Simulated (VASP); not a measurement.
# AlGa15As15 (a cell with a defect) in VASP: single point with HSE06

Aim: the single point of AlGa15As15 (a cell with a defect) with HSE06.

Everything below comes from runs of VASP 6.6.1. Logs are shortened: lines on timing, memory, paths and dates and some standing lists are left out, and cuts for length are marked.

### Step 1. The cell of the first run

The cell holds a defect, 31 atoms: a = 9.812 Å, b = 9.812 Å, c = 9.812 Å, α = 109.47°, β = 109.47°, γ = 109.47°.

### Step 2. Single point, HSE06

The input, POSCAR:

```
AlGa15As15
1.0
   -5.6649742000      5.6649742000     -5.6649742000
    5.6649742000      5.6649742000      5.6649742000
    5.6649742000     -5.6649742000     -5.6649742000
Ga Al As
15 1 15
Direct
    0.0046386100      0.0033894500      0.0235251600
    0.0051553900      0.2219794900      0.7427780000
    0.0075264400      0.5429109000      0.5003987800
   -0.0199632600      0.7605046700      0.2572398200
    0.2230848600      0.0036548200      0.7429813000
    0.2500629700      0.5044249300      0.2360574600
    0.2556835600      0.7544869600      0.0003014200
    0.5442810700      0.0064849600      0.5005108700
    0.5056197900      0.2490297800      0.2360128000
    0.4815270700      0.4802755100     -0.0226564700
    0.5142651100      0.7686713600      0.7644433300
    0.7613795400     -0.0211723400      0.2570447100
    0.7557919700      0.2544746900      0.0002125900
    0.7697461000      0.5130433200      0.7644394400
    0.7379778900      0.7368271800      0.5005894100
    0.2873294900      0.2861160000      0.5005282600
   -0.0216125000     -0.0227194500      0.7635653300
    0.0060822100      0.5125563300      0.2473193300
    0.0173847800      0.7623159300      0.0240465700
    0.0773234700      0.0763057600      0.5002907900
    0.2623703600      0.2612069100      0.2417446900
    0.2398540000      0.4925129900     -0.0234391400
    0.2591417600      0.7657357100      0.7533754500
    0.5135905400      0.0049788700      0.2473379900
    0.4937216300      0.2385337800     -0.0235906600
    0.5210908300      0.5199572000      0.7591742800
    0.4919018600      0.7496840700      0.5002560400
    0.7635690600      0.0162047100      0.0240015100
    0.7672192700      0.2580541700      0.7533877600
    0.7508202200      0.4907690800      0.5002846600
    0.7151609400      0.7140323600      0.2373948400
```

The input, INCAR.step1:

```
SYSTEM = AlGa15As15
PREC = Accurate ; ENCUT = 400
EDIFF = 1E-5 ; ISMEAR = -1
SIGMA = 0.01 ; LREAL = Auto
LASPH = .TRUE. ; NELM = 120
ALGO = Normal ; ISIF = 2
LWAVE = .TRUE. ; LCHARG = .FALSE.
NBANDS = 158 ; GGA = PE
NELECT = 270.0 ; GGA_COMPAT = .FALSE.
```

The input, INCAR.step2:

```
SYSTEM = AlGa15As15
PREC = Accurate ; ENCUT = 400
EDIFF = 1E-6 ; ISMEAR = -1
SIGMA = 0.01 ; LREAL = Auto
LASPH = .TRUE. ; NELM = 120
ALGO = Normal ; ISIF = 2
LWAVE = .FALSE. ; LCHARG = .FALSE.
GGA = PE ; LHFCALC = .TRUE.
HFSCREEN = 0.2079 ; PRECFOCK = Fast
NBANDS = 158 ; ISTART = 1
NELECT = 270.0 ; GGA_COMPAT = .FALSE.
```

The input, KPOINTS:

```
Automatic mesh
0
Gamma
  1 1 1
  0.25 0.25 0.25
```

Potentials or basis: VASP PAW PBE potentials, release 64 (Ga_d, Al, As).

Started as:

```console
cat potpaw_PBE.64/Ga_d/POTCAR potpaw_PBE.64/Al/POTCAR potpaw_PBE.64/As/POTCAR > POTCAR
cp INCAR.step1 INCAR
mpirun -np 1 vasp_std > vasp.out
cp INCAR.step2 INCAR
mpirun -np 1 vasp_std > vasp.out
```

OUTCAR:

```text
SYSTEM = AlGa15As15
   PREC = Accurate
   ENCUT = 400
   EDIFF = 1E-6
   ISMEAR = -1
   LREAL = Auto
   LASPH = .TRUE.
   NELM = 120
   ISIF = 2
   GGA = PE
   LHFCALC = .TRUE.
   HFSCREEN = 0.2079
   PRECFOCK = Fast
   ISTART = 1
   NELECT = 270.0

 ion  position               nearest neighbor table
   1  0.005  0.003  0.024-  17 2.39  19 2.41  28 2.41  21 2.43
   2  0.005  0.222  0.743-  17 2.41  22 2.44  29 2.51  20 2.78
   3  0.008  0.543  0.500-  23 2.39  18 2.39  30 2.40
   4  0.980  0.761  0.257-  31 2.41  19 2.44  18 2.50  20 2.79
   5  0.223  0.004  0.743-  17 2.41  25 2.44  23 2.50  20 2.79
   6  0.250  0.504  0.236-  21 2.45  18 2.46  27 2.46  22 2.48
   7  0.256  0.754  0.000-  22 2.45  19 2.45  24 2.47  23 2.47
   8  0.544  0.006  0.501-  29 2.39  24 2.39  27 2.40
   9  0.506  0.249  0.236-  21 2.45  24 2.46  30 2.46  25 2.48
  10  0.482  0.480  0.977-  31 2.39  22 2.41  25 2.41  26 2.43
  11  0.514  0.769  0.764-  26 2.45  23 2.46  27 2.46  28 2.48
  12  0.761  0.979  0.257-  31 2.41  28 2.44  24 2.50  20 2.79
  13  0.756  0.254  0.000-  28 2.45  25 2.45  18 2.47  29 2.47
  14  0.770  0.513  0.764-  26 2.45  29 2.46  30 2.46  19 2.48
  15  0.738  0.737  0.501-  17 2.44  31 2.44  30 2.46  27 2.46
  16  0.287  0.286  0.501-  20 2.38  26 2.39  21 2.39
  17  0.978  0.977  0.764-   1 2.39   5 2.41   2 2.41  15 2.44
  18  0.006  0.513  0.247-   3 2.39   6 2.46  13 2.47   4 2.50
  19  0.017  0.762  0.024-   1 2.41   4 2.44   7 2.45  14 2.48
  20  0.077  0.076  0.500-  16 2.38   2 2.78   5 2.79   4 2.79  12 2.79
  21  0.262  0.261  0.242-  16 2.39   1 2.43   9 2.45   6 2.45
  22  0.240  0.493  0.977-  10 2.41   2 2.44   7 2.45   6 2.48
  23  0.259  0.766  0.753-   3 2.39  11 2.46   7 2.47   5 2.50
  24  0.514  0.005  0.247-   8 2.39   9 2.46   7 2.47  12 2.50
  25  0.494  0.239  0.976-  10 2.41   5 2.44  13 2.45   9 2.48
  26  0.521  0.520  0.759-  16 2.39  10 2.43  14 2.45  11 2.45
  27  0.492  0.750  0.500-   8 2.40  15 2.46  11 2.46   6 2.46
  28  0.764  0.016  0.024-   1 2.41  12 2.44  13 2.45  11 2.48
  29  0.767  0.258  0.753-   8 2.39  14 2.46  13 2.47   2 2.51
  30  0.751  0.491  0.500-   3 2.40  15 2.46   9 2.46  14 2.46
  31  0.715  0.714  0.237-  10 2.39   4 2.41  12 2.41  15 2.44

  LATTYP: Found a body centered cubic cell.
 ALAT       =    11.3299484000

  Lattice vectors:

 A1 = (  -5.6649742000,   5.6649742000,  -5.6649742000)
 A2 = (   5.6649742000,   5.6649742000,   5.6649742000)
 A3 = (   5.6649742000,  -5.6649742000,  -5.6649742000)

Analysis of symmetry for initial positions (statically):
[... 174 lines left out ...]
   ISMEAR =    -1;   SIGMA  =   0.01  broadening in eV -4-tet -1-fermi 0-gaus
   EFERMI_NEDOS =   21; number of points for ismear=-14 and -15
   IALGO  =     38    algorithm
   IMIX   =      1    mixing-type and parameters
     AMIX     =   0.40;   BMIX     =  1.00
     AMIX_MAG =   1.60;   BMIX_MAG =  1.00
  volume/ion in A,a.u.               =      23.46       158.30
  Fermi-wavevector in a.u.,A,eV,Ry     =   1.176643  2.223533 18.837122  1.384489
  Thomas-Fermi vector in A             =   2.313004
   LORBIT       =      0    0 simple, 1 ext, 2 COOP (PROOUT), +10 PAW based schemes
   GGA     = PE    functional components
   LHFCALC =     T    Hartree Fock is set to
   PRECFOCK=fast      Normal, Fast or Accurate (Low or Medium for compatibility)
   ENCUT4O =  -1.0   cutoff for four orbital integrals eV
   NKREDX  =     1    reduce k-point grid by
   NKREDY  =     1    reduce k-point grid by
   NKREDZ  =     1    reduce k-point grid by
   AEXX    =    0.2500 exact exchange contribution
   HFSCREEN=    0.2079 screening length (either q_TF or 0.3 A-1)
   HFSCREENC=   0.2079 screening length for correlation (either q_TF or 0.3 A-1)
   ENCUTFOCK=  -1.0 apply spherical cutoff to Coloumb kernel
   IVDW    =     0    specifies the selected vdW correction
   LEPSILON=     F    determine dielectric tensor
   LRPA    =     F    only Hartree local field effects (RPA)
 non-spin polarized calculation
  energy-cutoff  :      400.00
  volume of cell :      727.20
 maximum number of plane-waves:     13172
 NGX is ok and might be reduce to    64
  NGX = 36; NGY = 36; NGZ = 36

 number of electron     270.0000003 magnetization

 Free energy of the ion-electron system (eV)
  ---------------------------------------------------
  ext. energy  EPLUGINS =         0.00000000
  ---------------------------------------------------
  free energy    TOTEN  =      -157.50797598 eV

  energy without entropy =     -157.50797598  energy(sigma->0) =     -157.50797598

 E-fermi :   3.0252     XC(G=0):  -7.7072

 val. band max:        2.7422854375   @ k =   0.2500   0.2500   0.2500
 cond. band min:       4.2279500344   @ k =   0.2500   0.2500   0.2500
 fundamental gap:      1.4856645969
 Fermi energy:         3.0252069296

 k-point     1 :       0.2500    0.2500    0.2500
  band No.  band energies     occupation
      1     -14.5582      2.00000
      2     -14.5576      2.00000
      3     -14.5014      2.00000
      4     -14.5009      2.00000
      5     -14.4915      2.00000
      6     -14.4903      2.00000
[... 139 lines left out ...]
    146       6.0965      0.00000
    147       6.1331      0.00000
 [bands above 147 left out]

------------------------ aborting loop because EDIFF is reached ----------------------------------------

  FORCE on cell =-STRESS in cart. coord.  units (eV):
  Direction    XX          YY          ZZ          XY          YZ          ZX
  --------------------------------------------------------------------------------------
  -------------------------------------------------------------------------------------
  Total      -24.5070290    -11.2898761    -24.4657386      0.0247281     -0.0227408      0.6349564
  in kB      -53.9942417    -24.8740187    -53.9032701      0.0544813     -0.0501028      1.3989451
  external PRESSURE =     -44.2571768 kB  Pullay stress =       0.0000000 kB

 VOLUME and BASIS-vectors are now :
 -----------------------------------------------------------------------------
  energy-cutoff  :      400.00
  volume of cell :      727.20
      direct lattice vectors                 reciprocal lattice vectors
    -5.664974200  5.664974200 -5.664974200     0.000000000  0.088261655 -0.088261655
     5.664974200  5.664974200  5.664974200     0.088261655  0.088261655  0.000000000
     5.664974200 -5.664974200 -5.664974200     0.088261655  0.000000000 -0.088261655

 POSITION                                       TOTAL-FORCE (eV/Angst)
 -----------------------------------------------------------------------------------
      0.12619     -0.08779     -0.14035        -0.040919      0.012770      0.040766
      5.43612     -2.92110     -2.97952         0.086875     -0.120804     -0.161787
      5.86769      0.28347      0.19819         0.133821      0.116606      0.135060
      0.21361      8.40287     -2.70090        -0.088422     -0.118033      0.158370
      2.96590     -2.92450     -5.45204         0.162204     -0.117783     -0.087299
      2.77821      2.93690      0.10369         0.016596      0.002698     -0.010137
[... 23 lines left out ...]
      1.36092      4.19947     -4.30728         0.026566      0.060278      0.023071
      1.33844      6.75151     -1.35123         0.027282      0.130659     -0.027037
 -----------------------------------------------------------------------------------
    total drift:                                0.004722     -0.000566      0.014816

  FREE ENERGIE OF THE ION-ELECTRON SYSTEM (eV)
  ---------------------------------------------------
  free  energy   TOTEN  =      -157.5079759801 eV

  energy  without entropy=     -157.5079759801  energy(sigma->0) =     -157.50797598
```

Run time: 53 min. Hardware: 1 thread of Intel Xeon 8259CL, shared host; peak memory 0.85 GiB.

Results:

```yaml
Free_energy: -157.5080 eV
Largest_force: 0.223 eV/Å
```

Forces on the atoms (eV/Å):
```
Ga  -0.041  0.013  0.041
Ga   0.087 -0.121 -0.162
Ga   0.134  0.117  0.135
Ga  -0.088 -0.118  0.158
Ga   0.162 -0.118 -0.087
Ga   0.017  0.003 -0.010
Ga   0.002 -0.016  0.000
Ga  -0.136  0.115 -0.133
Ga   0.006  0.001 -0.018
Ga   0.039  0.012 -0.039
Ga  -0.010  0.002  0.015
Ga  -0.159 -0.116  0.082
Ga   0.001 -0.016  0.000
Ga  -0.017  0.004  0.006
Ga  -0.001  0.000  0.001
Al  -0.001  0.002  0.004
As  -0.028  0.126  0.025
As   0.041 -0.052 -0.064
As   0.021 -0.010  0.050
As   0.002  0.163  0.002
As   0.005 -0.033 -0.011
As  -0.028 -0.012 -0.049
As  -0.062 -0.050  0.041
As   0.064 -0.042 -0.041
As   0.053 -0.012  0.024
As  -0.011 -0.035  0.010
As  -0.019  0.053 -0.024
As  -0.048 -0.008 -0.021
As  -0.039 -0.044  0.070
As   0.027  0.060  0.023
As   0.027  0.131 -0.027
```

Caveat: the k points lie up to 0.78 Å⁻¹ apart; the cell carries a net charge on a neutralising background, which shifts energy and pressure; the cell is charged against a uniform background, so pressure and absolute levels hang on convention; the PAW data sets were made with another functional, which shifts forces and pressure a little.
